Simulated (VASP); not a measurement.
Set up this calculation in VASP 6.6.1, as the native input.

```
Task                   : single point
Functional             : r2SCAN
Potentials or basis    : VASP PAW PBE potentials, release 64 (Cs_sv, H)
Cutoff                 : 550 eV
k mesh                 : 6 × 6 × 6
Occupations            : gaussian, width 0.01 eV
Spin                   : no spin polarisation
Dipole correction      : no
Further INCAR settings : ALGO = Normal; EDIFF = 1e-06; NBANDS = 12
```

CsH:

```
Cs H
1.0
     3.81841   -0.00955   -0.00955
    -0.00955    3.81841   -0.00955
    -0.00955   -0.00955    3.81841
Cs H
1 1
Direct
  0.00000 0.00000 0.00000
  0.50000 0.50000 0.50000
```

This cell differs from its parent crystal: equal xy, yz and zx engineering shears of -0.5 %.

These files were run (other wordings do the same):

POSCAR

```
CsH
1.0
    3.8184085400     -0.0095460214     -0.0095460214
   -0.0095460214      3.8184085400     -0.0095460214
   -0.0095460214     -0.0095460214      3.8184085400
Cs H
1 1
Direct
    0.0000000000      0.0000000000      0.0000000000
    0.5000000000      0.5000000000      0.5000000000
```

INCAR.step1

```
SYSTEM = CsH
PREC = Accurate
ENCUT = 550
ISMEAR = 0
SIGMA = 0.01
LREAL = .False.
LASPH = .True.
NELM = 120
NBANDS = 12
GGA = PE
ALGO = Normal
EDIFF = 1E-5
LWAVE = .True.
LCHARG = .False.
GGA_COMPAT = .False.
```

INCAR.step2

```
SYSTEM = CsH
PREC = Accurate
ENCUT = 550
EDIFF = 1E-6
ISMEAR = 0
SIGMA = 0.01
LREAL = .False.
LASPH = .True.
NELM = 120
ALGO = Normal
ISIF = 2
LWAVE = .False.
LCHARG = .False.
METAGGA = R2SCAN
LMIXTAU = .True.
NBANDS = 12
ISTART = 1
GGA_COMPAT = .False.
```

KPOINTS

```
Automatic mesh
0
Gamma
  6 6 6
  0 0 0
```

Potentials or basis: VASP PAW PBE potentials, release 64 (Cs_sv, H).

Run with:

```console
$ cat potpaw_PBE.64/Cs_sv/POTCAR potpaw_PBE.64/H/POTCAR > POTCAR
$ cp INCAR.step1 INCAR
$ mpirun -np 1 vasp_std > vasp.out
$ cp INCAR.step2 INCAR
$ mpirun -np 1 vasp_std > vasp.out
```

It gave:

```
Pressure               : 0.0 GPa
Band gap on the k mesh : 3.14 eV
```

Caveat: the cell differs from its parent crystal (equal xy, yz and zx engineering shears of -0.5 %); the PAW data sets were made with another functional, which shifts forces and pressure a little; spin-orbit coupling is left out, which moves the levels of the heavy elements.

Wall time 84 s on 1 thread of Intel Xeon 8481C, on a shared host, peak memory 0.18 GiB.
